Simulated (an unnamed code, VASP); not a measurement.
# Al2GaN3 in VASP and in the unnamed code

INCAR

```
PREC     = Accurate       # precision mode
ENCUT    = 520            # plane-wave cutoff, eV
EDIFF    = 1E-6           # SCF threshold, eV
ISMEAR   = 0              # smearing method
SIGMA    = 0.1            # smearing width, eV
LREAL    = F              # projectors in reciprocal space
LASPH    = T              # aspherical terms in the spheres
NELM     = 60             # most SCF steps
ALGO     = Normal         # electronic algorithm
ISIF     = 2              # what is computed and relaxed
LWAVE    = F              # write WAVECAR
LCHARG   = F              # write CHGCAR
GGA      = PE             # functional
NBANDS   = 26             # bands
```

The input KPOINTS:

```
Automatic mesh
0
Gamma
  8 8 8
```

POSCAR

```
Al2GaN3
1.0
   -1.6812184300      1.6812184300      7.1328057100
    1.6812184300     -1.6812184300      7.1328057100
    1.6812184300      1.6812184300     -7.1328057100
Al Ga N
2 1 3
Direct
    0.8333333300      0.8333333300      0.0000000000
    0.1666666700      0.1666666700      0.0000000000
    0.5000000000      0.5000000000      0.0000000000
    0.6666666700      0.6666666700      0.0000000000
    0.3333333300      0.3333333300      0.0000000000
    0.0000000000      0.0000000000      0.0000000000
```

Input for the unnamed code:

```yaml
crystal:
  lattice:
    - [-1.68121843, 1.68121843, 7.13280571]
    - [1.68121843, -1.68121843, 7.13280571]
    - [1.68121843, 1.68121843, -7.13280571]
  atoms:
    - { symbol: Al, position: [0.83333333, 0.83333333, 0.0] }
    - { symbol: Al, position: [0.16666667, 0.16666667, 0.0] }
    - { symbol: Ga, position: [0.5, 0.5, 0.0] }
    - { symbol: "N", position: [0.66666667, 0.66666667, 0.0] }
    - { symbol: "N", position: [0.33333333, 0.33333333, 0.0] }
    - { symbol: "N", position: [0.0, 0.0, 0.0] }
basis:
  ecutwfc: 420
kpoints:
  mp_grid: { grid: [8, 8, 8] }
hamiltonian:
  xc: pbe
scf:
  occupations: { method: gaussian, width: 0.1 }
  lower_state_search: "off"
output:
  forces: true
  stress: true
  eigenvalues: true
```

Alike in both runs: task single point; functional PBE; k mesh 8 × 8 × 8; occupations gaussian, width 0.1 eV; no spin polarisation.

|  | VASP | unnamed code |
| --- | --- | --- |
| version | VASP 6.6.1 | unnamed code |
| potentials or method | VASP PAW PBE potentials, release 64 (Al, Ga_d, N), cutoff 520 eV | scalar-relativistic, plane waves, PAW |
| valence electrons in the cell | 34 | 34 |

VASP gave:

| Quantity | Value |
| --- | --- |
| gap on the k mesh at the Fermi level (eV) | none |
| rms of the force components (eV/Å) | 0.133 |

Question: Estimate the unnamed code's values.

Answer: gap on the k mesh at the Fermi level (eV): none; rms of the force components (eV/Å): 0.131.

Atom by atom the forces differ by 0.003 eV/Å (rms over components). A gap of «none» marks a metal or a gap that the smearing closes.

Time and hardware:

|  | VASP | unnamed code |
| --- | --- | --- |
| wall time | not given | 3.2 s |
| run on | 1 core | 1 thread |
| processor | Intel Xeon 6975P-C (Granite Rapids) | Intel Xeon 6975P-C (Granite Rapids) |
| launch command | `mpirun -np 1 vasp_std > vasp.out` | `dft run input.yaml --threads 1 --pin off --max-ram 2560MiB --backend cpu --events-out ev --progress --plain --runs-dir out` |

Each time is that of a single run on a shared host, so it is rough. A time includes anything else that the run computed. The unnamed code was a development build.
